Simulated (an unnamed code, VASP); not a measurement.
**FeSi3: VASP beside the unnamed code**

```
Fe Si
1.0
     4.08768    0.00000    0.00000
    -2.04384    3.54004    0.00000
     0.00000    0.00000    7.11530
Fe Si
2 6
Direct
  0.33333 0.66667 0.25000
  0.66667 0.33333 0.75000
  0.00000 0.00000 0.25000
  0.00000 0.00000 0.75000
  0.33333 0.66667 0.57842
  0.66667 0.33333 0.07842
  0.33333 0.66667 0.92158
  0.66667 0.33333 0.42158
```

Alike in both runs: functional PBE; k mesh 6 × 6 × 2; occupations gaussian, width 0.1 eV; collinear spin.

The unnamed code relaxed the structure, and its values are those at the end. VASP's run is a single point on that final structure, the one shown.

|  | VASP | unnamed code |
| --- | --- | --- |
| version | VASP 6.6.1 | unnamed code |
| potentials or method | VASP PAW PBE potentials, release 64 (Fe, Si), cutoff 600 eV | scalar-relativistic, plane waves, PAW |
| valence electrons in the cell | 40 | 56 |

|  | VASP | unnamed code | unnamed code less VASP |
| --- | --- | --- | --- |
| gap on the k mesh at the Fermi level (eV) | none | none | - |
| pressure (GPa) | 0.0 | 0.0 | +0.01 |
| net moment per atom (μB) | 0.00 | 0.00 | 0.000 |

A gap of «none» marks a metal or a gap that the smearing closes. VASP's potentials hold 40 valence electrons a cell and the unnamed code's 56, so a difference there can come from the potentials and not from the codes. The unnamed code's warnings: seeded moment not kept.

The k mesh is coarse, so the values compare programs but aren't converged.

Cost of the runs:

|  | VASP | unnamed code |
| --- | --- | --- |
| wall time | not given | 95 s |
| run on | 1 core | 1 thread |
| processor | Intel Xeon 8259CL | Arm Neoverse V2 |
| launch command | `mpirun -np 1 vasp_std > vasp.out` | `dft run input.yaml --threads 1 --pin off --max-ram 2560MiB --backend cpu --events-out ev --progress --plain --runs-dir out` |

Each run was timed once on a host shared with other jobs, which can slow it. The unnamed code's time covers its whole relaxation, of 7 steps. The unnamed code was a development build. These times show the scale of the cost.
